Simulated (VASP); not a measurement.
Write the native input for VASP 6.6.1 that does the following.

| Property | Result |
| --- | --- |
| Task | electric field gradients |
| Functional | r2SCAN |
| Potentials or basis | VASP PAW PBE potentials, release 64 (Al, Cu) |
| Cutoff | 580 eV |
| k mesh | 9 × 9 × 13 |
| Occupations | fermi-dirac, width 0.03 eV |
| Spin | no spin polarisation |
| Dipole correction | no |
| Further INCAR settings | ALGO = Normal; EDIFF = 1e-08; NBANDS = 16 |

Al2Cu:

```
Al Cu
1.0
     4.10518    0.00000    0.00000
     0.00000    4.10518    0.00000
     0.00000    0.00000    2.89131
Al Cu
2 1
Direct
  0.50000 0.00000 0.50000
  0.00000 0.50000 0.50000
  0.00000 0.00000 0.00000
```

The input as run:

POSCAR

```
Al2Cu
1.0
    4.1051820000      0.0000000000      0.0000000000
    0.0000000000      4.1051820000      0.0000000000
    0.0000000000      0.0000000000      2.8913130000
Al Cu
2 1
Direct
    0.5000000000      0.0000000000      0.5000000000
    0.0000000000      0.5000000000      0.5000000000
    0.0000000000      0.0000000000      0.0000000000
```

INCAR.step1

```
  ALGO = Normal
  EDIFF = 1E-5
  ENCUT = 580
  GGA = PE
  GGA_COMPAT = F
  ISMEAR = -1
  LASPH = T
  LCHARG = F
  LREAL = F
  LWAVE = T
  NBANDS = 16
  NELM = 120
  PREC = Accurate
  SIGMA = 0.03
```

INCAR.step2

```
  ALGO = Normal
  EDIFF = 1E-8
  ENCUT = 580
  GGA_COMPAT = F
  ISIF = 2
  ISMEAR = -1
  ISTART = 1
  LASPH = T
  LCHARG = F
  LEFG = T
  LMIXTAU = T
  LREAL = F
  LWAVE = F
  METAGGA = R2SCAN
  NBANDS = 16
  NELM = 120
  PREC = Accurate
  SIGMA = 0.03
```

KPOINTS

```
k-points
0
Gamma
  9 9 13
```

Potentials or basis: VASP PAW PBE potentials, release 64 (Al, Cu).

Command:

```bash
$ cat potpaw_PBE.64/Al/POTCAR potpaw_PBE.64/Cu/POTCAR > POTCAR
$ cp INCAR.step1 INCAR
$ mpirun -np 1 vasp_std > vasp.out
$ cp INCAR.step2 INCAR
$ mpirun -np 1 vasp_std > vasp.out
```

Results of the run:

```json
{
  "Pressure": "-2.3 GPa",
  "Band gap on the k mesh": "zero (an odd number of electrons rules out a gap without spin polarisation)",
  "Largest electric field gradient by atom": "Al +24.3; Cu +18.7 V/Å²"
}
```

Caveat: without QUAD_EFG the Cq values of the log hold for a quadrupole moment of 1 mb, not for the nuclei; the PAW data sets were made with another functional, which shifts forces and pressure a little.

Run time: 3.6 min on 1 thread of Intel Xeon 8481C, with other jobs on the host, peak memory 0.24 GiB.
